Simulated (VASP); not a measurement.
A run of VASP 6.6.1 is set up as follows.

POSCAR

```
AlN
1.0
   -0.0033865585      2.1848764208      2.1848764208
    2.1848764208     -0.0033865585      2.1848764208
    2.1814898624      2.1814898624      0.0000000000
Al N
1 1
Direct
   -0.0002031908     -0.0002031908      0.0002031908
    0.2502031908      0.2502031908      0.2497968092
```

INCAR.step1

```
SYSTEM = AlN
PREC = Accurate ; ENCUT = 520
EDIFF = 1E-5 ; ISMEAR = 0
SIGMA = 0.01 ; LREAL = .FALSE.
LASPH = .TRUE. ; NELM = 100
ALGO = Normal ; ISIF = 2
LWAVE = .TRUE. ; LCHARG = .FALSE.
NBANDS = 11 ; GGA = PE
```

INCAR.step2

```
SYSTEM = AlN
PREC = Accurate ; ENCUT = 520
EDIFF = 1E-6 ; ISMEAR = 0
SIGMA = 0.01 ; LREAL = .FALSE.
LASPH = .TRUE. ; NELM = 100
ALGO = Normal ; ISIF = 2
LWAVE = .FALSE. ; LCHARG = .FALSE.
GGA = PE ; LHFCALC = .TRUE.
HFSCREEN = 0.2079 ; PRECFOCK = Normal
NBANDS = 11 ; ISTART = 1
```

File KPOINTS:

```
Automatic mesh
0
G
  8 8 8
  0 0 0
```

Potentials or basis: VASP PAW PBE potentials, release 64 (Al, N).

The run is started by

```console
$ cat potpaw_PBE.64/Al/POTCAR potpaw_PBE.64/N/POTCAR > POTCAR
$ cp INCAR.step1 INCAR
$ mpirun -np 1 vasp_std > vasp.out
$ cp INCAR.step2 INCAR
$ mpirun -np 1 vasp_std > vasp.out
```

(1) Predict the band gap on the k mesh.

(2) What does it give for the pressure?

Results:

(1) 4.54 eV (least direct gap 5.53 eV).

(2) -0.8 GPa.

Caveat: the cell differs from its parent crystal (shear xy strain -0.3%); the structure was generated, so it needn't be the stable form of AlN; the PAW data sets were made with another functional, which shifts forces and pressure a little.

The HSE06 single point behind this (2 atoms in its input) took 74 min on one MPI rank of virtual AMD Turin. The host was shared with other jobs, which can slow a run.
